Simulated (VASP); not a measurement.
Here is a VASP 6.6.1 calculation.

Contents of INCAR:

```
  PREC = Accurate
  ENCUT = 600
  EDIFF = 1E-6
  ISMEAR = 0
  SIGMA = 0.1
  LREAL = F
  LASPH = T
  NELM = 120
  ALGO = Normal
  ISIF = 2
  LWAVE = F
  LCHARG = F
  GGA = PE
  NBANDS = 40
  GGA_COMPAT = F
```

The input KPOINTS:

```
Automatic mesh
0
Gamma
  4 4 4
```

The input POSCAR:

```
BiOs2
1.0
    0.0000000000      3.8683908263      3.8683908263
    3.8683908263      0.0000000000      3.8683908263
    3.8683908263      3.8683908263      0.0000000000
Bi Os
2 4
Direct
    0.0000000000      0.0000000000      0.0000000000
    0.2500000000      0.2500000000      0.2500000000
    0.6250000000      0.6250000000      0.6250000000
    0.1250000000      0.6250000000      0.6250000000
    0.6250000000      0.6250000000      0.1250000000
    0.6250000000      0.1250000000      0.6250000000
```

Potentials or basis: VASP PAW PBE potentials, release 64 (Bi_d, Os).

Command:

```console
$ cat potpaw_PBE.64/Bi_d/POTCAR potpaw_PBE.64/Os/POTCAR > POTCAR
$ mpirun -np 1 vasp_std > vasp.out
```

Problem. What does it give for the band gap on the k mesh?

Solution. Zero (bands 31 and 32 overlap by 0.82 eV).

Problem. Estimate the pressure.

Solution. -4.0 GPa.

Caveat: the cell stands under tension; spin-orbit coupling is left out, which moves the levels of the heavy elements.

The PBE single point behind this (6 atoms in its input) needed 63 s of wall time on one MPI rank of Intel Xeon 8481C. The host was shared, so the time is rough.
